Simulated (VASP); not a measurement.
# PdPt3Se8: single point with PBE

Crystal: PdPt3Se8.

```
Pd Pt Se
1.0
     6.26704    0.00000    0.00000
     0.00000    7.50091    0.00000
    -0.04959    0.00000    6.49725
Pd Pt Se
1 3 8
Direct
  0.00000 0.00000 0.00000
  0.00000 0.50000 0.00000
  0.00000 0.24990 0.50000
  0.00000 0.75010 0.50000
  0.79154 0.00000 0.66473
  0.79126 0.50000 0.66478
  0.79164 0.25044 0.16555
  0.79164 0.74956 0.16555
  0.20836 0.25044 0.83445
  0.20836 0.74956 0.83445
  0.20874 0.50000 0.33522
  0.20846 0.00000 0.33527
```

- Program: VASP 6.6.1
- Task: single point
- Functional: PBE
- Potentials or basis: VASP PAW PBE potentials, release 64 (Pd, Pt, Se)
- Cutoff: 520 eV
- k mesh: 4 × 2 × 4
- Occupations: gaussian, width 0.1 eV
- Spin: no spin polarisation

- Pressure: 0.0 GPa
- Largest force: 0.017 eV/Å
- Band gap on the k mesh: 0.43 eV (least direct gap 0.64 eV)

Forces on the atoms (eV/Å):
```
Pd   0.000  0.000  0.000
Pt   0.000  0.000  0.000
Pt   0.000 -0.008  0.000
Pt   0.000  0.008  0.000
Se  -0.016  0.000 -0.005
Se  -0.015  0.000 -0.004
Se  -0.014  0.001 -0.007
Se  -0.014 -0.001 -0.007
Se   0.014  0.001  0.007
Se   0.014 -0.001  0.007
Se   0.015  0.000  0.004
Se   0.016  0.000  0.005
```

Stress tensor (GPa, compression positive):
```
-0.04  0.00  0.08
 0.00  0.16  0.00
 0.08  0.00 -0.08
```

Levels at points of the mesh, in eV from the valence-band top:
| k point | band 40 | band 41 | band 42 | band 43 | band 44 | band 45 | band 46 | band 47 | band 48 | band 49 |
| --- | --- | --- | --- | --- | --- | --- | --- | --- | --- | --- |
| (0.00, 0.00, 0.00) | -0.81 | -0.64 | -0.36 | -0.35 | -0.18 | 0.61 | 0.93 | 1.30 | 1.58 | 1.68 |
| (0.50, 0.00, 0.00) | -1.34 | -1.13 | -0.98 | -0.42 | -0.40 | 1.11 | 1.42 | 1.45 | 1.83 | 1.87 |
| (0.00, 0.50, 0.00) | -0.95 | -0.87 | -0.73 | -0.08 | 0.00 | 0.71 | 0.90 | 1.09 | 1.30 | 1.33 |
| (0.50, 0.50, 0.00) | -0.82 | -0.76 | -0.64 | -0.61 | -0.44 | 0.73 | 1.10 | 1.32 | 1.39 | 1.58 |
| (0.00, 0.00, 0.50) | -1.12 | -0.90 | -0.72 | -0.58 | -0.48 | 0.96 | 1.29 | 1.41 | 1.67 | 2.02 |
| (0.50, 0.00, 0.50) | -0.87 | -0.85 | -0.81 | -0.68 | -0.67 | 0.60 | 0.92 | 1.50 | 1.83 | 2.04 |
| (0.00, 0.50, 0.50) | -1.42 | -0.61 | -0.57 | -0.45 | -0.44 | 0.83 | 1.19 | 1.26 | 1.31 | 1.39 |
| (0.50, 0.50, 0.50) | -1.14 | -0.86 | -0.79 | -0.72 | -0.70 | 0.89 | 0.98 | 1.29 | 1.33 | 1.42 |

Wall time 5.3 min on 1 thread of Intel(R) Xeon(R) Processor (Emerald Rapids) (shared host), peak memory 0.53 GiB.

Caveat: spin-orbit coupling is left out, which moves the levels of the heavy elements; this functional lacks dispersion, which binds layers or chains, so the pressure and a relaxed spacing across them are unreliable. A k mesh can miss the band edges.
